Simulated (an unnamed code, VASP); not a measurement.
# K: VASP beside the unnamed code

```
CELL_PARAMETERS angstrom
4.77887 -0.01734 -0.00395
-2.40445 4.13847 -0.12175
-0.00650 -0.23490 7.88533
ATOMIC_POSITIONS crystal
K 0.34174 0.66593 0.23840
K 0.65826 0.33407 0.76160
```

Change from the starting cell: all atoms moved at random, cell strained at random.

Alike in both runs: task single point; functional PBE; k mesh 10 × 10 × 6; occupations gaussian, width 0.1 eV; no spin polarisation.

|  | VASP | unnamed code |
| --- | --- | --- |
| version | VASP 6.6.1 | unnamed code |
| potentials or method | VASP PAW PBE potentials, release 64 (K_sv), cutoff 520 eV | scalar-relativistic, plane waves, PAW |
| valence electrons in the cell | 18 | 18 |

```csv
,VASP,unnamed code,unnamed code less VASP
gap on the k mesh at the Fermi level (eV),none,none,-
pressure (GPa),-0.2,-0.1,+0.01
"traceless stress, the component that is largest in VASP (GPa)",0.07,0.07,0.000
rms of the force components (eV/Å),0.036,0.038,+0.0013
```

Atom by atom the forces differ by 0.001 eV/Å (rms over components). A gap of «none» marks a metal or a gap that the smearing closes. The functional is the same, so the differences come from potentials, cutoffs and numerics.

Run times:

- unnamed code: 65 s of wall time on 1 thread (processor not recorded), started by `dft run input.yaml --threads 1 --pin off --max-ram 1331MiB --backend cpu --events-out ev --progress --plain --runs-dir out`.

Each time is that of a single run on a shared host, so it is rough. A time includes anything else that the run computed. The unnamed code was a development build.
